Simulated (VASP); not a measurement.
Wanted: the native input for a VASP 6.6.1 run.

```
Task                   : single point
Functional             : PBEsol
Potentials or basis    : VASP PAW PBE potentials, release 64 (Zn)
Cutoff                 : 500 eV
k mesh                 : 11 × 11 × 5
Occupations            : fermi-dirac, width 0.1 eV
Spin                   : no spin polarisation
Dipole correction      : no
Further INCAR settings : ALGO = Normal; EDIFF = 1e-06; NBANDS = 19
```

The structure of Zn lies in POSCAR:

```
Zn
1.0
    2.6830090436      0.0000000000      0.0000000000
   -1.3415045218      2.3235539903      0.0000000000
    0.0000000000      0.0000000000      4.4824155871
Zn
2
Direct
    0.3333333333      0.6666666667      0.2500000000
    0.6666666667      0.3333333333      0.7500000000
```

One way to write it, as run:

INCAR

```
SYSTEM = Zn
ALGO = Normal
EDIFF = 1E-6
ENCUT = 500
GGA = PS
GGA_COMPAT = .False.
ISIF = 2
ISMEAR = -1
LASPH = .True.
LCHARG = .False.
LREAL = .False.
LWAVE = .False.
NBANDS = 19
NELM = 120
PREC = Accurate
SIGMA = 0.1
```

KPOINTS

```
k-points
0
Gamma
  11 11 5
  0 0 0
```

Potentials or basis: VASP PAW PBE potentials, release 64 (Zn).

Command:

```bash
$ cat potpaw_PBE.64/Zn/POTCAR > POTCAR
$ mpirun -np 1 vasp_std > vasp.out
```

Results of the run:

The pressure is 0.5 GPa. The band gap on the k mesh is zero (bands 12 and 13 overlap by 3.06 eV).

Caveat: the PAW data sets were made with another functional, which shifts forces and pressure a little.

Wall time 45 s on 1 thread of Intel Xeon 8481C (shared host), peak memory 0.15 GiB.
